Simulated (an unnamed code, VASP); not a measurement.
# Pb in VASP and in the unnamed code

The input INCAR:

```
PREC = Accurate ; ENCUT = 520
EDIFF = 1E-6 ; ISMEAR = -1
SIGMA = 0.1 ; LREAL = False
LASPH = True ; NELM = 60
ALGO = Normal ; ISIF = 2
LWAVE = False ; LCHARG = False
GGA = CA ; NBANDS = 21
```

The input KPOINTS:

```
Automatic mesh
0
Gamma
  12 12 7
```

The input POSCAR:

```
Pb
1.0
    3.5691403507      0.0000000000      0.0000000000
   -1.7845701754      3.0909662133      0.0000000000
    0.0000000000      0.0000000000      5.8606508542
Pb
2
Direct
    0.3333333333      0.6666666667      0.2500000000
    0.6666666667      0.3333333333      0.7500000000
```

Input for the unnamed code:

```yaml
crystal:
  lattice:
    - [3.5691403507, 0.0, 0.0]
    - [-1.7845701754, 3.0909662133, 0.0]
    - [0.0, 0.0, 5.8606508542]
  atoms:
    - { symbol: Pb, position: [0.3333333333, 0.6666666667, 0.25] }
    - { symbol: Pb, position: [0.6666666667, 0.3333333333, 0.75] }
hamiltonian:
  xc: lda
  pseudopotentials:
    kind: paw
    paw:
      Pb: "pseudopotentials/Pb.paw"
basis:
  ecutwfc: 420
  fft_grid_basis: typed
kpoints:
  mp_grid: { grid: [12, 12, 7], shift: [0, 0, 0] }
magnetization:
  spin_polarized: false
scf:
  occupations: { method: fermi_dirac, width: 0.1 }
  lower_state_search: "off"
output:
  stress: true
```

Alike in both runs: task single point; functional LDA; k mesh 12 × 12 × 7; occupations fermi-dirac, width 0.1 eV; no spin polarisation.

|  | VASP | unnamed code |
| --- | --- | --- |
| version | VASP 6.6.1 | unnamed code |
| potentials or method | VASP PAW LDA potentials, release 64 (Pb_d), cutoff 520 eV | plane waves (420 eV) with PAW, scalar-relativistic |
| valence electrons in the cell | 28 | 28 |

VASP gave:

```
pressure (GPa)                                                : -4.3
traceless stress, the component that is largest in VASP (GPa) : 0.66
```

Which values does the unnamed code return?

Pressure (GPa): -4.3; traceless stress, the component that is largest in VASP (GPa): 0.69.

LDA's correlation is that of Perdew and Zunger in VASP and of Perdew and Wang (1992) in the unnamed code.

Neither program's run includes spin-orbit coupling.
